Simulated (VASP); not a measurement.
A run of VASP 6.6.1 is set up as follows.

INCAR

```
PREC = Accurate ; ENCUT = 400
EDIFF = 1E-6 ; ISMEAR = 0
SIGMA = 0.05 ; LREAL = F
LASPH = T ; NELM = 120
ALGO = Normal ; ISIF = 2
LWAVE = F ; LCHARG = T
LDIPOL = T ; IDIPOL = 3
DIPOL = 0.5 0.5 0.241 ; GGA = PE
IVDW = 12 ; LELF = T
LVHAR = T ; LVACPOTAV = T
NBANDS = 16 ; GGA_COMPAT = F
NELMDL = -8
```

File KPOINTS:

```
regular mesh
0
Gamma
  6 6 1
```

POSCAR

```
InAs
1.0
    4.3349661218      0.0000000000      0.0000000000
   -2.1674830609      3.7541907860      0.0000000000
    0.0000000000      0.0000000000     17.9697400853
In As
1 1
Direct
    0.3333333333      0.6666666667      0.2598668686
    0.6666666667      0.3333333333      0.2225964305
```

Potentials or basis: VASP PAW PBE potentials, release 64 (In_d, As).

The run is started by

```sh
$ cat potpaw_PBE.64/In_d/POTCAR potpaw_PBE.64/As/POTCAR > POTCAR
$ mpirun -np 1 vasp_std > vasp.out
```

Problem. Predict the dispersion energy per atom.

Solution. -0.134 eV.

Problem. Predict the largest force.

Solution. 0.014 eV/Å.

Problem. Predict the band gap on the k mesh.

Solution. 0.85 eV.

Forces on the atoms (eV/Å):
```
In   0.000  0.000  0.014
As   0.000  0.000 -0.014
```

Caveat: spin-orbit coupling is left out, which moves the levels of the heavy elements.

Time and hardware: the PBE+D3(BJ) single point behind this (2 atoms in its input) took 36 s on one MPI rank of Intel Xeon 8481C. The host was shared, so the time is rough.
